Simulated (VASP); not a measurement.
# RaSbPt (P-6m2) in VASP: a series of runs, part 2 of 3

VASP 6.6.1. The steps go on from the part before.

### 3 Relaxation of shape and atoms at fixed volume, PBE (31.93 Å³/atom)

This run uses another cell than the first one, of 31.93 Å³/atom.

INCAR

```
SYSTEM = RaSbPt
PREC = Accurate
ENCUT = 500
EDIFF = 1E-7
ISMEAR = 0
SIGMA = 0.05
LREAL = .False.
LASPH = .True.
NELM = 120
ALGO = Normal
ISIF = 4
LWAVE = .False.
LCHARG = .False.
GGA = PE
IBRION = 2
NSW = 60
EDIFFG = -0.04
GGA_COMPAT = .False.
NELMIN = 4
```

KPOINTS

```
regular mesh
0
Gamma
  4 4 4
  0 0 0
```

POSCAR

```
RaSbPt
1.0
    4.5890262446      0.0000000000      0.0000000000
   -2.2945131223      3.9742133065      0.0000000000
    0.0000000000      0.0000000000      5.2529553606
Ra Pt Sb
1 1 1
Direct
    0.0000000000      0.0000000000      0.0000000000
    0.3333333333      0.6666666667      0.5000000000
    0.6666666667      0.3333333333      0.5000000000
```

Potentials or basis: VASP PAW PBE potentials, release 64 (Ra_sv, Pt, Sb).

The run is started by

```bash
> cat potpaw_PBE.64/Ra_sv/POTCAR potpaw_PBE.64/Pt/POTCAR potpaw_PBE.64/Sb/POTCAR > POTCAR
> mpirun -np 1 vasp_std > vasp.out
```

OUTCAR:

```text
SYSTEM = RaSbPt
   PREC = Accurate
   ENCUT = 500
   EDIFF = 1E-7
   ISMEAR = 0
   LREAL = .False.
   LASPH = .True.
   NELM = 120
   ISIF = 4
   GGA = PE
   IBRION = 2
   NSW = 60
   EDIFFG = -0.04
   NELMIN = 4

 ion  position               nearest neighbor table
   1  0.000  0.000  0.000-   3 3.73   3 3.73   3 3.73   3 3.73   3 3.73   3 3.73
   2  0.333  0.667  0.500-   3 2.65   3 2.65   3 2.65
   3  0.667  0.333  0.500-   2 2.65   2 2.65   2 2.65   1 3.73   1 3.73   1 3.73   1 3.73   1 3.73
                             1 3.73

  LATTYP: Found a hexagonal cell.
 ALAT       =     4.5890262446
 C/A-ratio  =     1.1446775592

  Lattice vectors:

 A1 = (   4.5890262446,   0.0000000000,   0.0000000000)
 A2 = (  -2.2945131223,   3.9742133065,   0.0000000000)
 A3 = (   0.0000000000,   0.0000000000,   5.2529553606)

Analysis of symmetry for initial positions (statically):
=====================================================================
 Subroutine PRICEL returns:
 Original cell was already a primitive cell.

 Routine SETGRP: Setting up the symmetry group for a
 hexagonal supercell.

 Subroutine GETGRP returns: Found 12 space group operations
 (whereof 12 operations were pure point group operations)
 out of a pool of 24 trial point group operations.

The static configuration has the point symmetry D_3h.

Analysis of symmetry for dynamics (positions and initial velocities):
=====================================================================
 Subroutine PRICEL returns:
 Original cell was already a primitive cell.

 Routine SETGRP: Setting up the symmetry group for a
 hexagonal supercell.

 Subroutine GETGRP returns: Found 12 space group operations
 (whereof 12 operations were pure point group operations)
 out of a pool of 24 trial point group operations.

The dynamic configuration has the point symmetry D_3h.

 Subroutine INISYM returns: Found 12 space group operations
 (whereof 12 operations are pure point group operations),
 and found     1 'primitive' translations

----------------------------------------------------------------------------------------

                                     Primitive cell

  volume of cell :      95.8022

  direct lattice vectors                    reciprocal lattice vectors
     4.589026245  0.000000000  0.000000000     0.217911153  0.125811063  0.000000000
    -2.294513122  3.974213306  0.000000000     0.000000000  0.251622126  0.000000000
     0.000000000  0.000000000  5.252955361     0.000000000  0.000000000  0.190369027

  length of vectors
     4.589026245  4.589026245  5.252955361     0.251622126  0.251622126  0.190369027

  position of ions in fractional coordinates (direct lattice)
     0.000000000  0.000000000  0.000000000
[... 97 lines left out ...]
   LRPA    =     F    only Hartree local field effects (RPA)
 conjugate gradient relaxation of ions
 non-spin polarized calculation
 Gauss-broadening in eV      SIGMA  =   0.05
  energy-cutoff  :      500.00
  volume of cell :       95.80
 maximum number of plane-waves:      2449
 NGX is ok and might be reduce to    36
   NGX = 17   NGY = 17   NGZ = 19

--------------------------------------- Ionic step        1  -------------------------------------------

 number of electron      24.9999999 magnetization

 Free energy of the ion-electron system (eV)
  ---------------------------------------------------
  ext. energy  EPLUGINS =         0.00000000
  ---------------------------------------------------
  free energy    TOTEN  =       -14.16555940 eV

  energy without entropy =      -14.16555924  energy(sigma->0) =      -14.16555932

------------------------ aborting loop because EDIFF is reached ----------------------------------------

  FORCE on cell =-STRESS in cart. coord.  units (eV):
  Direction    XX          YY          ZZ          XY          YZ          ZX
  --------------------------------------------------------------------------------------
  -------------------------------------------------------------------------------------
  Total        0.3241750      0.3241750     -0.0857993      0.0000000      0.0000000      0.0000000
  in kB        5.4214400      5.4214400     -1.4348905      0.0000000      0.0000000      0.0000000
  external PRESSURE =       3.1359965 kB  Pullay stress =       0.0000000 kB

 VOLUME and BASIS-vectors are now :
 -----------------------------------------------------------------------------
  energy-cutoff  :      500.00
  volume of cell :       95.80
      direct lattice vectors                 reciprocal lattice vectors
     4.589026245  0.000000000  0.000000000     0.217911153  0.125811063  0.000000000
    -2.294513122  3.974213306  0.000000000     0.000000000  0.251622126  0.000000000
     0.000000000  0.000000000  5.252955361     0.000000000  0.000000000  0.190369027

 POSITION                                       TOTAL-FORCE (eV/Angst)
 -----------------------------------------------------------------------------------
      0.00000      0.00000      0.00000        -0.000000     -0.000000      0.000000
     -0.00000      2.64948      2.62648        -0.000000      0.000000      0.000000
      2.29451      1.32474      2.62648         0.000000     -0.000000      0.000000
 -----------------------------------------------------------------------------------
    total drift:                               -0.000000      0.000000     -0.000000

  FREE ENERGIE OF THE ION-ELECTRON SYSTEM (eV)
  ---------------------------------------------------
  free  energy   TOTEN  =       -14.1655594022 eV

  energy  without entropy=      -14.1655592354  energy(sigma->0) =      -14.16555932

--------------------------------------- Ionic step        2  -------------------------------------------

 number of electron      24.9999997 magnetization

 Free energy of the ion-electron system (eV)
  ---------------------------------------------------
  ext. energy  EPLUGINS =         0.00000000
  ---------------------------------------------------
  free energy    TOTEN  =       -14.16664313 eV

  energy without entropy =      -14.16664200  energy(sigma->0) =      -14.16664257

 E-fermi :   5.7236     XC(G=0):  -9.6574

 val. band max:        5.5781432267   @ k =   0.2500   0.2500   0.0000
 cond. band min:       5.8689535814   @ k =   0.2500   0.0000   0.5000
 fundamental gap:      0.2908103547
 Fermi energy:         5.7235524585

 k-point     1 :       0.0000    0.0000    0.0000
  band No.  band energies     occupation
      1     -23.9844      2.00000
      2      -5.8144      2.00000
      3      -5.6201      2.00000
      4      -5.6201      2.00000
      5      -4.3775      2.00000
      6       1.5776      2.00000
[... 205 lines left out ...]
      3      -5.9055      2.00000
      4      -5.8278      2.00000
      5      -3.4141      2.00000
      6       1.0631      2.00000
[... 8 lines left out ...]
     15       9.7239      0.00000
     16      10.2982      0.00000

------------------------ aborting loop because EDIFF is reached ----------------------------------------

  FORCE on cell =-STRESS in cart. coord.  units (eV):
  Direction    XX          YY          ZZ          XY          YZ          ZX
  --------------------------------------------------------------------------------------
  -------------------------------------------------------------------------------------
  Total        0.1553424      0.1553424      0.0505464      0.0000000      0.0000000      0.0000000
  in kB        2.5979156      2.5979156      0.8453275      0.0000000      0.0000000      0.0000000
  external PRESSURE =       2.0137195 kB  Pullay stress =       0.0000000 kB

 VOLUME and BASIS-vectors are now :
 -----------------------------------------------------------------------------
  energy-cutoff  :      500.00
  volume of cell :       95.80
      direct lattice vectors                 reciprocal lattice vectors
     4.599133254  0.000000000  0.000000000     0.217432274  0.125534582 -0.000000000
    -2.299566627  3.982966233 -0.000000000     0.000000000  0.251069163 -0.000000000
     0.000000000  0.000000000  5.229893045     0.000000000  0.000000000  0.191208499

 POSITION                                       TOTAL-FORCE (eV/Angst)
 -----------------------------------------------------------------------------------
      2.29957      3.98297     -0.00000        -0.000000     -0.000000     -0.000000
     -0.00000      2.65531      2.61495        -0.000000      0.000000      0.000000
      2.29957      1.32766      2.61495         0.000000     -0.000000     -0.000000
 -----------------------------------------------------------------------------------
    total drift:                               -0.000000      0.000000     -0.000000

  FREE ENERGIE OF THE ION-ELECTRON SYSTEM (eV)
  ---------------------------------------------------
  free  energy   TOTEN  =       -14.1666431285 eV

  energy  without entropy=      -14.1666420043  energy(sigma->0) =      -14.16664257

 reached required accuracy - stopping structural energy minimisation
```

OSZICAR:

```text
N       E                     dE             d eps       ncg     rms          rms(c)
DAV:   1     0.182346017522E+03    0.18235E+03   -0.96332E+03   384   0.128E+03
DAV:   2    -0.184224148688E+01   -0.18419E+03   -0.17992E+03   608   0.274E+02
DAV:   3    -0.140891881497E+02   -0.12247E+02   -0.11964E+02   504   0.755E+01
[... 15 lines left out ...]
DAV:   2    -0.141675404251E+02    0.19240E-02   -0.42663E-03   512   0.524E-01    0.167E-01
DAV:   3    -0.141667032451E+02    0.83718E-03   -0.14765E-03   480   0.277E-01    0.504E-02
DAV:   4    -0.141666423035E+02    0.60942E-04   -0.23013E-04   552   0.105E-01    0.504E-02
DAV:   5    -0.141666431453E+02   -0.84185E-06   -0.92950E-06   448   0.196E-02    0.539E-02
DAV:   6    -0.141666431285E+02    0.16852E-07   -0.35063E-07   568   0.367E-03
   2 F= -.14166643E+02 E0= -.14166643E+02  d E =-.108373E-02
```

CONTCAR:

```text
RaSbPt
   1.00000000000000
     4.5991332537266203    0.0000000000000000    0.0000000000000000
    -2.2995666268633101    3.9829662331604756   -0.0000000000000000
     0.0000000000000000    0.0000000000000000    5.2298930451642383
  Ra              Pt              Sb
     1     1     1
Direct
     1.0000000000000000    1.0000000000000000    0.0000000000000000
     0.3333333332999970    0.6666666667000030    0.5000000000000000
     0.6666666667000030    0.3333333332999970    0.5000000000000000

  0.00000000E+00  0.00000000E+00  0.00000000E+00
  0.00000000E+00  0.00000000E+00  0.00000000E+00
  0.00000000E+00  0.00000000E+00  0.00000000E+00
```

Wall time 79 s (1 thread of Intel Xeon 8259CL, shared host); peak memory 0.24 GiB.

Results:

```
Free energy               : -14.1666 eV
Energy gained by relaxing : 0.4 meV/atom
Ionic steps               : 2
Pressure after relaxing   : 0.2 GPa
Band gap on the k mesh    : zero (an odd number of electrons rules out a gap without spin polarisation)
```

The path:
| step | energy change (eV) | largest force (eV/Å) | pressure (GPa) | volume (Å³) |
| --- | --- | --- | --- | --- |
| 1 | 0.0000 | 0.0000 | 0.31 | 95.80 |
| 2 | -0.0011 | 0.0000 | 0.20 | 95.80 |

Final structure:
```cif
data_structure
_symmetry_space_group_name_H-M 'P 1'
_symmetry_Int_Tables_number 1
_cell_length_a 4.5991
_cell_length_b 4.5991
_cell_length_c 5.2299
_cell_angle_alpha 90.000
_cell_angle_beta 90.000
_cell_angle_gamma 120.000
_cell_volume 95.80
loop_
_atom_site_label
_atom_site_type_symbol
_atom_site_fract_x
_atom_site_fract_y
_atom_site_fract_z
_atom_site_occupancy
Ra1 Ra 0.00000 0.00000 0.00000 1
Pt1 Pt 0.33333 0.66667 0.50000 1
Sb1 Sb 0.66667 0.33333 0.50000 1
```

Levels at points of the mesh, in eV from the Fermi level:
| k point | band 8 | band 9 | band 10 | band 11 | band 12 | band 13 | band 14 | band 15 | band 16 |
| --- | --- | --- | --- | --- | --- | --- | --- | --- | --- |
| (0.00, 0.00, 0.00) | -2.79 | -2.37 | -2.37 | -1.00 | 0.83 | 1.19 | 1.19 | 1.41 | 4.63 |
| (0.50, 0.00, 0.00) | -3.17 | -2.63 | -2.48 | -2.33 | -0.49 | -0.28 | 1.39 | 2.89 | 3.46 |
| (0.00, 0.00, 0.50) | -3.33 | -2.39 | -2.39 | -2.02 | 1.79 | 1.89 | 1.89 | 2.63 | 3.38 |
| (0.50, 0.00, 0.50) | -3.28 | -2.45 | -2.30 | -2.11 | -1.12 | -0.35 | 0.82 | 3.45 | 4.64 |

Caveat: the k points lie up to 0.39 Å⁻¹ apart in the final cell, too coarse for converged energies and pressures of a metal; spin-orbit coupling is left out, which moves the levels of the heavy elements.

(Part 2 of 3 ends here.)

The gap in the log of VASP goes by the Fermi energy; the results here count the filled bands.